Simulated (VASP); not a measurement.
ZnF2: single point with PBE

The system is ZnF2.

```
Zn F
1.0
     0.00000    2.49265    2.49265
     2.49265    0.00000    2.49265
     2.49265    2.49265    0.00000
Zn F
1 2
Direct
  0.00000 0.00000 0.00000
  0.25000 0.25000 0.25000
  0.75000 0.75000 0.75000
```

- Program: VASP 6.6.1
- Task: single point
- Functional: PBE
- Potentials or basis: VASP PAW PBE potentials, release 64 (Zn, F)
- Cutoff: 600 eV
- k mesh: 4 × 4 × 4
- Occupations: gaussian, width 0.01 eV
- Spin: no spin polarisation
- Dipole correction: no
- Further INCAR settings: ALGO = Normal; EDIFF = 1e-06; NBANDS = 20

```json
{
  "Pressure": "7.7 GPa",
  "Band gap on the k mesh": "3.51 eV, indirect (least direct gap 4.19 eV)"
}
```

Levels at points of the mesh, in eV from the valence-band top:
```tsv
k point	band 9	band 10	band 11	band 12	band 13	band 14	band 15	band 16	band 17	band 18
(0.00, 0.00, 0.00)	-1.20	-1.20	-0.68	-0.68	-0.68	3.51	12.75	12.75	12.75	18.49
(0.50, 0.00, 0.00)	-2.65	-2.42	-2.42	-0.56	-0.56	7.74	10.22	14.98	14.98	19.37
(0.50, 0.50, 0.00)	-2.71	-2.60	-0.49	-0.11	-0.11	8.11	10.52	12.57	15.46	15.46
```

Run time: 15 s on 1 thread of Intel Xeon 8259CL (shared host), peak memory 0.15 GiB.

Caveat: the k points lie up to 0.55 Å⁻¹ apart. Expect the measured gap to be larger: semilocal functionals such as PBE lack the derivative discontinuity.
